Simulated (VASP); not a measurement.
# Y5N (F-43m) in VASP: further runs, part 2 of 2

VASP 6.6.1. Earlier steps stand in the parts before.

## (4) Relaxation of cell and atoms, PBE, collinear spin, ferromagnetic start

Contents of INCAR:

```
  PREC = Accurate
  ENCUT = 600
  EDIFF = 1E-6
  ISMEAR = 0
  SIGMA = 0.1
  LREAL = F
  LASPH = T
  NELM = 150
  ALGO = Normal
  ISIF = 3
  LWAVE = F
  LCHARG = F
  ISPIN = 2
  MAGMOM = 0 0 0 0 0 1
  LORBIT = 11
  LMAXMIX = 4
  GGA = PE
  IBRION = 2
  NSW = 90
  EDIFFG = -0.04
```

Contents of KPOINTS:

```
regular mesh
0
Gamma
  4 4 4
```

Contents of POSCAR:

```
Y5N
1.0
    0.0000000000      4.0461876000      4.0461876000
    4.0461876000      0.0000000000      4.0461876000
    4.0461876000      4.0461876000      0.0000000000
Y N
5 1
Direct
    0.3719714300      0.8760095200      0.8760095200
    0.8760095200      0.8760095200      0.8760095200
    0.2500000000      0.2500000000      0.2500000000
    0.8760095200      0.8760095200      0.3719714300
    0.8760095200      0.3719714300      0.8760095200
    0.5000000000      0.5000000000      0.5000000000
```

Potentials or basis: VASP PAW PBE potentials, release 64 (Y_sv, N).

The run is started by

```console
$ cat potpaw_PBE.64/Y_sv/POTCAR potpaw_PBE.64/N/POTCAR > POTCAR
$ mpirun -np 1 vasp_std > vasp.out
```

OUTCAR:

```text
PREC = Accurate
   ENCUT = 600
   EDIFF = 1E-6
   ISMEAR = 0
   LREAL = F
   LASPH = T
   NELM = 150
   ISIF = 3
   ISPIN = 2
   LORBIT = 11
   GGA = PE
   IBRION = 2
   NSW = 90
   EDIFFG = -0.04

 ion  position               nearest neighbor table
   1  0.372  0.876  0.876-   2 2.84   4 2.84   5 2.84   2 2.88   4 2.88   5 2.88   3 3.35   3 3.35
                             3 3.35
   2  0.876  0.876  0.876-   1 2.84   4 2.84   5 2.84   4 2.88   5 2.88   1 2.88   3 3.35   3 3.35
                             3 3.35
   3  0.250  0.250  0.250-   4 3.35   5 3.35   1 3.35   4 3.35   1 3.35   5 3.35   2 3.35   2 3.35
                             2 3.35   4 3.35   1 3.35   5 3.35
   4  0.876  0.876  0.372-   1 2.84   2 2.84   5 2.84   2 2.88   5 2.88   1 2.88   3 3.35   3 3.35
                             3 3.35
   5  0.876  0.372  0.876-   1 2.84   2 2.84   4 2.84   4 2.88   2 2.88   1 2.88   3 3.35   3 3.35
                             3 3.35
   6  0.500  0.500  0.500-

  LATTYP: Found a face centered cubic cell.
 ALAT       =     8.0923752000

  Lattice vectors:

 A1 = (   0.0000000000,   4.0461876000,   4.0461876000)
 A2 = (   4.0461876000,   0.0000000000,   4.0461876000)
 A3 = (   4.0461876000,   4.0461876000,   0.0000000000)

Analysis of symmetry for initial positions (statically):
=====================================================================
 Subroutine PRICEL returns:
 Original cell was already a primitive cell.

 Routine SETGRP: Setting up the symmetry group for a
 face centered cubic supercell.

 Subroutine GETGRP returns: Found 24 space group operations
 (whereof 24 operations were pure point group operations)
 out of a pool of 48 trial point group operations.

The static configuration has the point symmetry T_d .

Analysis of symmetry for dynamics (positions and initial velocities):
=====================================================================
 Subroutine PRICEL returns:
 Original cell was already a primitive cell.

 Routine SETGRP: Setting up the symmetry group for a
 face centered cubic supercell.

 Subroutine GETGRP returns: Found 24 space group operations
 (whereof 24 operations were pure point group operations)
 out of a pool of 48 trial point group operations.

The dynamic configuration has the point symmetry T_d .

[... 138 lines left out ...]
  volume of cell :      132.49
 maximum number of plane-waves:      4477
 NGX is ok and might be reduce to    48

--------------------------------------- Ionic step        1  -------------------------------------------

 number of electron      60.0000002 magnetization       0.0014495

 number of electron      60.0000002 magnetization      -0.0001472

 Free energy of the ion-electron system (eV)
  ---------------------------------------------------
  ext. energy  EPLUGINS =         0.00000000
  ---------------------------------------------------
  free energy    TOTEN  =       -31.33176106 eV

  energy without entropy =      -31.26695461  energy(sigma->0) =      -31.29935784

 E-fermi :   4.3153     XC(G=0): -10.5202

 val. band max:        4.2713716180   @ k =  -0.2500   0.5000   0.2500
 cond. band min:       4.3277051632   @ k =   0.5000   0.2500   0.0000
 fundamental gap:      0.0563335453
 Fermi energy:         4.3152746671

 spin component 1

 k-point     1 :       0.0000    0.0000    0.0000
  band No.  band energies     occupation
      1     -38.1703      1.00000
      2     -37.9435      1.00000
      3     -37.5810      1.00000
      4     -37.5810      1.00000
      5     -37.5810      1.00000
      6     -20.0450      1.00000
[... 795 lines left out ...]
--------------------------------------- Ionic step        5  -------------------------------------------

 number of electron      60.0000002 magnetization       0.0054452

 Free energy of the ion-electron system (eV)
  ---------------------------------------------------
  ext. energy  EPLUGINS =         0.00000000
  ---------------------------------------------------
  free energy    TOTEN  =       -33.51429628 eV

  energy without entropy =      -33.45725758  energy(sigma->0) =      -33.48577693

 E-fermi :   2.4726     XC(G=0):  -9.1592

 val. band max:        2.4614828060   @ k =   0.5000   0.0000   0.0000
 cond. band min:       2.5149662815   @ k =  -0.2500   0.2500   0.0000
 fundamental gap:      0.0534834755
 Fermi energy:         2.4725606580

 spin component 1

 k-point     1 :       0.0000    0.0000    0.0000
  band No.  band energies     occupation
      1     -40.8219      1.00000
      2     -40.3472      1.00000
      3     -40.1793      1.00000
      4     -40.1793      1.00000
      5     -40.1793      1.00000
      6     -21.1274      1.00000
[... 665 lines left out ...]
  FREE ENERGIE OF THE ION-ELECTRON SYSTEM (eV)
  ---------------------------------------------------
  free  energy   TOTEN  =       -33.5142962811 eV

  energy  without entropy=      -33.4572575793  energy(sigma->0) =      -33.48577693

 reached required accuracy - stopping structural energy minimisation

 total charge

# of ion       s       p       d       f       tot
--------------------------------------------------
    1        2.322   6.179   1.074   0.012   9.588
    2        2.322   6.179   1.074   0.012   9.588
    3        2.270   6.204   0.750   0.006   9.231
    4        2.322   6.179   1.074   0.012   9.588
    5        2.322   6.179   1.074   0.012   9.588
    6        1.365   1.909   0.000   0.000   3.274
--------------------------------------------------
tot         12.924  32.830   5.046   0.055  50.855

 magnetization (x)

# of ion       s       p       d       f       tot
--------------------------------------------------
    1        0.000   0.000   0.000   0.000   0.000
    2        0.000   0.000   0.000   0.000   0.000
    3        0.000   0.000   0.001   0.000   0.001
    4        0.000   0.000   0.000   0.000   0.000
    5        0.000   0.000   0.000   0.000   0.000
    6        0.000   0.001   0.000   0.000   0.001
--------------------------------------------------
tot          0.000   0.002   0.002   0.000   0.004
```

OSZICAR:

```text
N       E                     dE             d eps       ncg     rms          rms(c)
DAV:   1     0.401256337109E+03    0.40126E+03   -0.33123E+04  1184   0.177E+03
DAV:   2     0.110368387244E+02   -0.39022E+03   -0.38024E+03  1294   0.433E+02
DAV:   3    -0.287218174965E+02   -0.39759E+02   -0.37939E+02  1928   0.816E+01
[... 82 lines left out ...]
DAV:   4    -0.335142930795E+02    0.28083E-03   -0.30164E-03  1736   0.107E-01    0.485E-02
DAV:   5    -0.335142879688E+02    0.51106E-05   -0.17944E-04  1757   0.386E-02    0.335E-02
DAV:   6    -0.335142946395E+02   -0.66707E-05   -0.34371E-05  1600   0.142E-02    0.264E-02
DAV:   7    -0.335142973880E+02   -0.27485E-05   -0.17545E-05  1443   0.134E-02    0.129E-02
DAV:   8    -0.335142962800E+02    0.11081E-05   -0.49988E-06  1361   0.948E-03    0.527E-03
DAV:   9    -0.335142962811E+02   -0.11405E-08   -0.75130E-07   713   0.351E-03
   5 F= -.33514296E+02 E0= -.33485777E+02  d E =-.206643E-01  mag=     0.0066
```

CONTCAR:

```text
Y5N
   1.00000000000000
     0.0000000000000000    4.5209638269922490    4.5209638269922490
     4.5209638269922490   -0.0000000000000000    4.5209638269922490
     4.5209638269922490    4.5209638269922490   -0.0000000000000000
  Y               N
     5     1
Direct
     0.3722730678895837    0.8759089740368028    0.8759089740368028
     0.8759089740368028    0.8759089740368028    0.8759089740368028
     0.2500000000000000    0.2500000000000000    0.2500000000000000
     0.8759089740368028    0.8759089740368028    0.3722730678895837
     0.8759089740368028    0.3722730678895837    0.8759089740368028
     0.5000000000000000    0.5000000000000000    0.5000000000000000

  0.00000000E+00  0.00000000E+00  0.00000000E+00
  0.00000000E+00  0.00000000E+00  0.00000000E+00
  0.00000000E+00  0.00000000E+00  0.00000000E+00
  0.00000000E+00  0.00000000E+00  0.00000000E+00
  0.00000000E+00  0.00000000E+00  0.00000000E+00
  0.00000000E+00  0.00000000E+00  0.00000000E+00
```

Wall time 17 min (1 thread of Oxide Virtual Turin-like, shared host); peak memory 0.43 GiB.

What came out:

| Item | Value |
| --- | --- |
| Free energy | -33.5143 eV |
| Relaxed volume | 30.80 Å³/atom |
| Relaxed cell | a = 6.394 Å, b = 6.394 Å, c = 6.394 Å, α = 60.00°, β = 60.00°, γ = 60.00° |
| Space group after relaxing (to 0.1 Å) | F-43m (No. 216) |
| Energy gained by relaxing | 363.8 meV/atom |
| Ionic steps | 5 |
| Pressure after relaxing | -0.1 GPa |
| Largest force after relaxing | 0.007 eV/Å |
| Band gap on the k mesh | zero (filled and empty bands overlap) |
| Net moment | 0.01 μB per cell |
| Valence electrons inside the program's atomic spheres | Y 9.59, 9.23 (each value once); N 3.27 |

Forces on the atoms (eV/Å):
```
Y    0.004 -0.004 -0.004
Y    0.004  0.004  0.004
Y    0.000  0.000  0.000
Y   -0.004 -0.004  0.004
Y   -0.004  0.004 -0.004
N    0.000  0.000  0.000
```

The path:
```
step  energy change (eV)  largest force (eV/Å)  pressure (GPa)  volume (Å³)
   1              0.0000                0.4695           16.66       132.49
   2             -2.1604                0.4003            0.42       181.56
   3             -2.1619                0.4224            0.03       183.63
   4             -2.1819                0.0789           -0.08       184.60
   5             -2.1825                0.0070           -0.09       184.81
```

Final structure:
```
Y N
1.0
     0.00000    4.52096    4.52096
     4.52096    0.00000    4.52096
     4.52096    4.52096    0.00000
Y N
5 1
Cartesian
  7.9199 5.6430 5.6430
  7.9199 7.9199 7.9199
  2.2605 2.2605 2.2605
  5.6430 5.6430 7.9199
  5.6430 7.9199 5.6430
  4.5210 4.5210 4.5210
```

Caveat: the volume moved by over 15 % at a fixed basis, so the end points are rough.

## (5) Overview

```tsv
task	cell	cutoff (eV)	gap on the mesh (eV)	pressure (GPa)	moment (μB)	largest force (eV/Å)
single point	a = 5.722 Å, angles 60.0°, 6 atoms, atomic positions A	520	none	16.7	0.00	0.47
single point	a = 6.384 Å, angles 60.0°, 6 atoms, atomic positions B	520	none	0.0	1.38	-
relaxation of cell and atoms	relaxed from a = 5.722 Å, angles 60.0°, 6 atoms, atomic positions A	600	none	-0.1	0.01	0.01
```

Alike in all rows: level PBE; potentials or basis VASP PAW PBE potentials, release 64 (Y_sv, N); spin collinear, ferromagnetic start; k mesh 4 × 4 × 4; smearing gaussian 0.1 eV.

Caveats: the cell stands under pressure (at least some runs); a moment this small can come from the mesh or the smearing (at least some runs); the volume moved by over 15 % at a fixed basis, so the end points are rough (at least some runs).

Total energies depend on the potentials used, so only differences within one code and one set of settings carry meaning.

The gap in the log of VASP goes by the Fermi energy; the results here count the filled bands.